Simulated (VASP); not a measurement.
Here is a VASP 6.6.1 calculation.

Contents of INCAR:

```
  PREC = Accurate
  ENCUT = 520
  EDIFF = 1E-7
  ISMEAR = -1
  SIGMA = 0.02
  LREAL = False
  LASPH = True
  NELM = 150
  ALGO = Normal
  ISIF = 2
  LWAVE = False
  LCHARG = False
  MAGMOM = 0 0 0 0 0 0
  LORBIT = 11
  LSORBIT = True
  GGA_COMPAT = False
  LORBMOM = True
  GGA = PE
  NBANDS = 26
```

File KPOINTS:

```
regular mesh
0
Gamma
  6 6 6
```

Contents of POSCAR:

```
NaI
1.0
    0.0000000000      3.2650000000      3.2650000000
    3.2650000000      0.0000000000      3.2650000000
    3.2650000000      3.2650000000      0.0000000000
Na I
1 1
Direct
    0.0000000000      0.0000000000      0.0000000000
    0.5000000000      0.5000000000      0.5000000000
```

Potentials or basis: VASP PAW PBE potentials, release 64 (Na_pv, I).

Command:

```console
$ cat potpaw_PBE.64/Na_pv/POTCAR potpaw_PBE.64/I/POTCAR > POTCAR
$ mpirun -np 1 vasp_ncl > vasp.out
```

What does it give for the pressure?

0.0 GPa.

What does it give for the net moment?

0.00 μB per cell.

Moments on the atoms (μB; x, y, z):
```
Na  0.00 0.00 0.00
I   0.00 0.00 0.00
```

Run time: the PBE single point with spin-orbit coupling behind this (2 atoms in its input) took 50 s of wall time on one MPI rank of Intel Xeon 6975P-C (Granite Rapids). The host was shared with other jobs, which can slow a run.
